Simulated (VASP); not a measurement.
Here is a VASP 6.6.1 calculation.

The input INCAR:

```
SYSTEM = BN
PREC     = Accurate       ! precision mode
ENCUT    = 600            ! plane-wave cutoff, eV
EDIFF    = 1E-6           ! SCF threshold, eV
ISMEAR   = 0              ! smearing method
SIGMA    = 0.01           ! smearing width, eV
LREAL    = .False.        ! projectors in reciprocal space
LASPH    = .True.         ! aspherical terms in the spheres
NELM     = 120            ! most SCF steps
ALGO     = Normal         ! electronic algorithm
ISIF     = 2              ! what is computed and relaxed
LWAVE    = .False.        ! write WAVECAR
LCHARG   = .False.        ! write CHGCAR
GGA      = CA             ! functional
NBANDS   = 11             ! bands
GGA_COMPAT= .False.
```

Contents of KPOINTS:

```
Automatic mesh
0
Gamma
  10 10 10
  0 0 0
```

POSCAR

```
BN
1.0
    0.0000000000      1.7720054280      1.7720054280
    1.7720054280      0.0000000000      1.7720054280
    1.7720054280      1.7720054280      0.0000000000
B N
1 1
Direct
    0.0000000000      0.0000000000      0.0000000000
    0.2500000000      0.2500000000      0.2500000000
```

Potentials or basis: VASP PAW LDA potentials, release 64 (B, N).

Run with:

```bash
$ cat potpaw_LDA.64/B/POTCAR potpaw_LDA.64/N/POTCAR > POTCAR
$ mpirun -np 1 vasp_std > vasp.out
```

**Question.** Estimate the band gap on the k mesh.

**Answer.** 4.41 eV (least direct gap 8.96 eV).

**Question.** Predict the pressure.

**Answer.** 14.0 GPa.

Caveat: the cell stands under pressure. A k mesh can miss the band edges.

Run time: the LDA single point behind this (2 atoms in its input) needed 4.5 s of wall time on one MPI rank of Intel Xeon 8259CL. The host was shared, so the time is rough.
